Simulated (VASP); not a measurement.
A run of VASP 6.6.1:

The input INCAR:

```
SYSTEM = Ti3Nb
ALGO = Normal ; EDIFF = 1E-6
ENCUT = 500 ; GGA = PS
GGA_COMPAT = .FALSE. ; ISIF = 2
ISMEAR = 1 ; LASPH = .TRUE.
LCHARG = .FALSE. ; LREAL = .FALSE.
LWAVE = .FALSE. ; NBANDS = 32
NELM = 120 ; PREC = Accurate
SIGMA = 0.1
```

File KPOINTS:

```
k-points
0
G
  6 6 6
  0 0 0
```

The input POSCAR:

```
Ti3Nb
1.0
    4.1334330000      0.0000000000      0.0000000000
    0.0000000000      4.1334330000      0.0000000000
    0.0000000000      0.0000000000      4.1334330000
Ti Nb
3 1
Direct
    0.0000000000      0.5000000000      0.5000000000
    0.5000000000      0.0000000000      0.5000000000
    0.5000000000      0.5000000000      0.0000000000
    0.0000000000      0.0000000000      0.0000000000
```

Potentials or basis: VASP PAW PBE potentials, release 64 (Ti_sv, Nb_sv).

Run with:

```bash
$ cat potpaw_PBE.64/Ti_sv/POTCAR potpaw_PBE.64/Nb_sv/POTCAR > POTCAR
$ mpirun -np 1 vasp_std > vasp.out
```

Hardware: 1 thread of Intel(R) Xeon(R) Processor (Emerald Rapids), with other jobs on the host.

Question: Estimate the wall time of this run.

Answer: Run time: 70 s on 1 thread of Intel(R) Xeon(R) Processor (Emerald Rapids), with other jobs on the host, peak memory 0.19 GiB. Counts: scf iterations 15, k points 20.
